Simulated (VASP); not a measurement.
# MoHS2 in VASP: relaxation of the atoms with PBE+D3(BJ)

Aim: the relaxation of the atoms of MoHS2 with PBE+D3(BJ).

All numbers are computed with VASP 6.6.1; they aren't measurements. Logs are shortened: lines on timing, memory, paths and dates and some standing lists are left out, and cuts for length are marked.

## Step 1: The cell of the first run

The cell holds a slab with vacuum, 4 atoms: a = 3.135 Å, b = 3.135 Å, c = 18.719 Å, α = 90.00°, β = 90.00°, γ = 120.00°.

## Step 2: Relaxation of the atoms, PBE+D3(BJ), collinear spin

File INCAR:

```
PREC     = Accurate       # precision mode
ENCUT    = 450            # plane-wave cutoff, eV
EDIFF    = 1E-7           # SCF threshold, eV
ISMEAR   = 0              # smearing method
SIGMA    = 0.1            # smearing width, eV
LREAL    = False          # projectors in reciprocal space
LASPH    = True           # aspherical terms in the spheres
NELM     = 200            # most SCF steps
ALGO     = Normal         # electronic algorithm
ISIF     = 2              # what is computed and relaxed
LWAVE    = False          # write WAVECAR
LCHARG   = False          # write CHGCAR
ISPIN    = 2              # spin polarisation
MAGMOM   = 0 0 0 1        # initial moments
LORBIT   = 11             # projections on sites
LMAXMIX  = 4              # l up to which the mixer works
LDIPOL   = True         
IDIPOL   = 3            
DIPOL    = 0.5 0.5 0.326
GGA      = PE             # functional
IVDW     = 12             # dispersion correction
IBRION   = 2              # ionic algorithm
NSW      = 36             # ionic steps
EDIFFG   = -0.025         # ionic threshold
GGA_COMPAT= False        
NELMIN   = 4            
NELMDL   = -8
```

File KPOINTS:

```
regular mesh
0
Gamma
  9 9 1
```

File POSCAR:

```
MoHS2
1.0
    3.1348195697      0.0000000000      0.0000000000
   -1.5674097849      2.7148333837      0.0000000000
    0.0000000000      0.0000000000     18.7189726581
Mo S H
1 2 1
Selective dynamics
Direct
    0.0000000000      0.0000000000      0.2996684931  F F F
    0.3333333333      0.6666666667      0.3856500455  F F F
    0.6666666667      0.3333333333      0.2136869407  F F F
    1.0000000000      1.0000000000      0.4037996352  F F T
```

Potentials or basis: VASP PAW PBE potentials, release 64 (Mo_sv, S, H).

Started as:

```
cat potpaw_PBE.64/Mo_sv/POTCAR potpaw_PBE.64/S/POTCAR potpaw_PBE.64/H/POTCAR > POTCAR
mpirun -np 1 vasp_std > vasp.out
```

OUTCAR:

```text
PREC = Accurate
   ENCUT = 450
   EDIFF = 1E-7
   ISMEAR = 0
   LREAL = False
   LASPH = True
   NELM = 200
   ISIF = 2
   ISPIN = 2
   LORBIT = 11
   GGA = PE
   IVDW = 12
   IBRION = 2
   NSW = 36
   EDIFFG = -0.025
   NELMIN = 4
   NELMDL = -8
 IVDW          = 12

 ion  position               nearest neighbor table
   1  0.000  0.000  0.300-   4 1.95   3 2.42   2 2.42   3 2.42   2 2.42   3 2.42   2 2.42
   2  0.333  0.667  0.386-   1 2.42   1 2.42   1 2.42
   3  0.667  0.333  0.214-   1 2.42   1 2.42   1 2.42
   4  0.000  0.000  0.404-   1 1.95

  LATTYP: Found a hexagonal cell.
 ALAT       =     3.1348195697
 C/A-ratio  =     5.9713078351

  Lattice vectors:

 A1 = (   3.1348195697,   0.0000000000,   0.0000000000)
 A2 = (  -1.5674097849,   2.7148333837,   0.0000000000)
 A3 = (   0.0000000000,   0.0000000000,  18.7189726581)

Analysis of symmetry for initial positions (statically):
=====================================================================
 Subroutine PRICEL returns:
 Original cell was already a primitive cell.

 Routine SETGRP: Setting up the symmetry group for a
 hexagonal supercell.

 Subroutine GETGRP returns: Found  6 space group operations
 (whereof  6 operations were pure point group operations)
 out of a pool of 24 trial point group operations.

The static configuration has the point symmetry C_3v.

Analysis of symmetry for dynamics (positions and initial velocities):
=====================================================================
 Subroutine PRICEL returns:
 Original cell was already a primitive cell.

 Routine SETGRP: Setting up the symmetry group for a
 hexagonal supercell.

 Subroutine GETGRP returns: Found  6 space group operations
 (whereof  6 operations were pure point group operations)
 out of a pool of 24 trial point group operations.

The dynamic configuration has the point symmetry C_3v.

Analysis of constrained symmetry for selective dynamics:
=====================================================================
 Subroutine PRICEL returns:
 Original cell was already a primitive cell.

 Routine SETGRP: Setting up the symmetry group for a
 hexagonal supercell.

 Subroutine GETGRP returns: Found  6 space group operations
 (whereof  6 operations were pure point group operations)
 out of a pool of 24 trial point group operations.

The constrained configuration has the point symmetry C_3v.

Analysis of structural, dynamic, and magnetic symmetry:
=====================================================================
 Subroutine PRICEL returns:
 Original cell was already a primitive cell.

 Routine SETGRP: Setting up the symmetry group for a
 hexagonal supercell.

 Subroutine GETGRP returns: Found  6 space group operations
 (whereof  6 operations were pure point group operations)
 out of a pool of 24 trial point group operations.

The overall configuration has the point symmetry C_3v.

 Subroutine INISYM returns: Found  6 space group operations
 (whereof  6 operations are pure point group operations),
 and found     1 'primitive' translations

----------------------------------------------------------------------------------------

                                     Primitive cell

  volume of cell :     159.3081

  direct lattice vectors                    reciprocal lattice vectors
     3.134819570  0.000000000  0.000000000     0.318997626  0.184173365  0.000000000
    -1.567409785  2.714833384  0.000000000     0.000000000  0.368346730  0.000000000
     0.000000000  0.000000000 18.718972658     0.000000000  0.000000000  0.053421735

  length of vectors
     3.134819570  3.134819570 18.718972658     0.368346730  0.368346730  0.053421735
[... 37 lines left out ...]

 Found     12 irreducible k-points:

 Following reciprocal coordinates:
            Coordinates               Weight
  0.000000  0.000000  0.000000      1.000000
  0.111111  0.000000  0.000000      6.000000
  0.222222  0.000000  0.000000      6.000000
  0.333333  0.000000  0.000000      6.000000
  0.444444  0.000000  0.000000      6.000000
  0.111111  0.111111  0.000000      6.000000
  0.222222  0.111111  0.000000     12.000000
  0.333333  0.111111  0.000000     12.000000
  0.444444  0.111111  0.000000      6.000000
  0.222222  0.222222  0.000000      6.000000
  0.333333  0.222222  0.000000     12.000000
  0.333333  0.333333  0.000000      2.000000
   k-points           NKPTS =     12   k-points in BZ     NKDIM =     12   number of bands    NBANDS=     18
   number of dos      NEDOS =    301   number of ions     NIONS =      4
   total plane-waves  NPLWV =  80640
   dimension x,y,z NGX =    24 NGY =   24 NGZ =  140
   dimension x,y,z NGXF=    48 NGYF=   48 NGZF=  280
   ions per type =               1   2   1
   NGX,Y,Z   is equivalent  to a cutoff of  12.73, 12.73, 12.43 a.u.
   NGXF,Y,Z  is equivalent  to a cutoff of  25.46, 25.46, 24.87 a.u.
 SYSTEM =  unknown system
   PREC   = accura    normal or accurate (medium, high low for compatibility)
   ISTART =      0    job   : 0-new  1-cont  2-samecut
   ICHARG =      2    charge: 1-file 2-atom 10-const
   ISPIN  =      2    spin polarized calculation?
   LNONCOLLINEAR =      F non collinear calculations
   LSORBIT =      F    spin-orbit coupling
   LASPH  =      T    aspherical Exc in radial PAW
   ENCUT  =  450.0 eV  33.07 Ry    5.75 a.u.   5.42  5.42 32.38*2*pi/ulx,y,z
   NELM   =    200;   NELMIN=  4; NELMDL= -8     # of ELM steps
   EDIFF  = 0.1E-06   stopping-criterion for ELM
   LREAL  =      F    real-space projection
   EDIFFG = -.3E-01   stopping-criterion for IOM
   NSW    =     36    number of steps for IOM
   IBRION =      2    ionic relax: 0-MD 1-quasi-New 2-CG
   NFREE  =      1    steps in history (QN), initial steepest desc. (CG)
   ISIF   =      2    stress and relaxation
   ISYM   =      2    0-nonsym 1-usesym 2-fastsym
   POTIM  = 0.5000    time-step for ionic-motion
   TEBEG  =    0.0;   TEEND  =   0.0 temperature during run
   PSTRESS=    0.0 pullay stress
   NELECT =      27.0000    total number of electrons
   NUPDOWN=      -1.0000    fix difference up-down
   EMIN   =  10.00;   EMAX   =-10.00  energy-range for DOS
   EFERMI =   0.00;   METHOD = LEGACY
   ISMEAR =     0;   SIGMA  =   0.10  broadening in eV -4-tet -1-fermi 0-gaus
   EFERMI_NEDOS =   21; number of points for ismear=-14 and -15
   IALGO  =     38    algorithm
   IMIX   =      4    mixing-type and parameters
     AMIX     =   0.40;   BMIX     =  1.00
     AMIX_MAG =   1.60;   BMIX_MAG =  1.00
  volume/ion in A,a.u.               =      39.83       268.77
  Fermi-wavevector in a.u.,A,eV,Ry     =   0.905976  1.712047 11.167568  0.820793
  Thomas-Fermi vector in A             =   2.029609
   LORBIT       =     11    0 simple, 1 ext, 2 COOP (PROOUT), +10 PAW based schemes
   GGA     = PE    functional components
   LHFCALC =     F    Hartree Fock is set to
   AEXX    =    0.0000 exact exchange contribution
   IVDW    =    12    specifies the selected vdW correction
   LEPSILON=     F    determine dielectric tensor
   LRPA    =     F    only Hartree local field effects (RPA)
 conjugate gradient relaxation of ions
 spin polarized calculation
 Gauss-broadening in eV      SIGMA  =   0.10
  energy-cutoff  :      450.00
  volume of cell :      159.31
 maximum number of plane-waves:      3521
 NGX is ok and might be reduce to    24
   NGX = 11   NGY = 11   NGZ = 65

 dipolmoment           0.000000      0.000000      0.000007 electrons x Angstroem

--------------------------------------- Ionic step        1  -------------------------------------------

 number of electron      27.0000002 magnetization       0.0000070

 Free energy of the ion-electron system (eV)
  ---------------------------------------------------
  ext. energy  EPLUGINS =         0.00000000
  ---------------------------------------------------
  free energy    TOTEN  =       -22.62330679 eV

  energy without entropy =      -22.61788670  energy(sigma->0) =      -22.62059675

------------------------ aborting loop because EDIFF is reached ----------------------------------------

 Edisp (eV)   -1.08252

 E8    (eV) :    -0.4530
[... 161 lines left out ...]
--------------------------------------- Ionic step        5  -------------------------------------------

 number of electron      27.0000002 magnetization      -0.0000000

 dipolmoment           0.000000      0.000000     -0.051204 electrons x Angstroem

 Free energy of the ion-electron system (eV)
  ---------------------------------------------------
  ext. energy  EPLUGINS =         0.00000000
  ---------------------------------------------------
  free energy    TOTEN  =       -22.67251746 eV

  energy without entropy =      -22.66667768  energy(sigma->0) =      -22.66959757

 E-fermi :  -0.2898     XC(G=0):  -4.2857

 val. band max:       -0.2984396650   @ k =   0.1111   0.0000   0.0000
 cond. band min:      -0.0705153950   @ k =   0.1111   0.1111   0.0000
 fundamental gap:      0.2279242700
 Fermi energy:        -0.2898216298

 spin component 1

 k-point     1 :       0.0000    0.0000    0.0000
  band No.  band energies     occupation
      1     -62.1173      1.00000
      2     -36.4116      1.00000
      3     -36.0162      1.00000
      4     -36.0162      1.00000
      5     -16.8283      1.00000
      6     -14.3839      1.00000
[... 228 lines left out ...]
      4     -36.3121      1.00000
      5     -14.1064      1.00000
      6     -12.8007      1.00000
[... 10 lines left out ...]
     17       2.7903      0.00000
     18       4.0500      0.00000
 Fermi energy:        -0.2898216298

 spin component 2

 k-point     1 :       0.0000    0.0000    0.0000
  band No.  band energies     occupation
      1     -62.1173      1.00000
      2     -36.4116      1.00000
      3     -36.0162      1.00000
      4     -36.0162      1.00000
      5     -16.8283      1.00000
      6     -14.3839      1.00000
[... 241 lines left out ...]
     17       2.7903      0.00000
     18       4.0500      0.00000

------------------------ aborting loop because EDIFF is reached ----------------------------------------

 vacuum level on the upper side and lower side of the slab       (xc-potential included)        -0.591         0.435

 Edisp (eV)   -1.08722

 E8    (eV) :    -0.4547

  FORCE on cell =-STRESS in cart. coord.  units (eV):
  Direction    XX          YY          ZZ          XY          YZ          ZX
  --------------------------------------------------------------------------------------
  -------------------------------------------------------------------------------------
  Total       3.36303     3.36303     2.52610    -0.00000     0.00000     0.00000
  in kB      33.82233    33.82233    25.40529    -0.00000     0.00000     0.00000
  external pressure =       31.02 kB  Pullay stress =        0.00 kB
[... 19 lines left out ...]
  FREE ENERGIE OF THE ION-ELECTRON SYSTEM (eV)
  ---------------------------------------------------
  free  energy   TOTEN  =       -23.7597424157 eV

  energy  without entropy=      -23.7539026276  energy(sigma->0) =      -23.75682252

 reached required accuracy - stopping structural energy minimisation

 vacuum level on the upper side and lower side of the slab         3.864         4.908

 total charge

# of ion       s       p       d       tot
------------------------------------------
    1        2.286   6.216   4.026  12.528
    2        1.355   2.392   0.000   3.747
    3        1.366   2.342   0.000   3.708
    4        0.456   0.043   0.000   0.499
--------------------------------------------------
tot          5.463  10.993   4.026  20.482

 magnetization (x)

# of ion       s       p       d       tot
------------------------------------------
    1       -0.000   0.000  -0.000  -0.000
    2       -0.000  -0.000   0.000  -0.000
    3        0.000  -0.000   0.000  -0.000
    4       -0.000  -0.000   0.000  -0.000
--------------------------------------------------
tot          0.000  -0.000  -0.000  -0.000
```

It took 5.3 min on 1 thread of Intel Xeon 8259CL, shared host; peak memory 0.33 GiB.

Results:

- Free energy: -23.7597 eV
- Energy gained by relaxing: 13.5 meV/atom
- Ionic steps: 5
- Net moment: 0.00 μB per cell
- Valence electrons inside the program's atomic spheres: Mo 12.53; S 3.75, 3.71; H 0.50
- Dispersion energy per atom: -0.272 eV

Step by step:
| step | energy change (eV) | largest force on free atoms (eV/Å) | pressure (GPa) |
| --- | --- | --- | --- |
| 1 | 0.0000 | 0.6356 | 2.38 |
| 2 | -0.0182 | 0.5470 | 2.51 |
| 3 | -0.0520 | 0.1510 | 2.96 |
| 4 | -0.0536 | 0.0647 | 3.16 |
| 5 | -0.0539 | 0.0044 | 3.10 |

Final structure:
```xyz
4
Lattice="3.1348 0.0000 0.0000 -1.5674 2.7148 0.0000 0.0000 0.0000 18.7190" Properties=species:S:1:pos:R:3 pbc="T T T"
Mo    0.0000    0.0000    5.6095
S     0.0000    1.8099    7.2190
S     1.5674    0.9049    4.0000
H     0.0000    0.0000    7.4115
```

Levels at points of the mesh, in eV from the Fermi level:
Spin up:
```tsv
k point	band 9	band 10	band 11	band 12	band 13	band 14	band 15	band 16	band 17	band 18
(0.00, 0.00, 0.00)	-4.08	-3.62	-2.43	-1.24	-1.24	-0.55	-0.55	1.89	2.93	2.93
```
Spin down:
```csv
k point,band 9,band 10,band 11,band 12,band 13,band 14,band 15,band 16,band 17,band 18
"(0.00, 0.00, 0.00)",-4.08,-3.62,-2.43,-1.24,-1.24,-0.55,-0.55,1.89,2.93,2.93
```
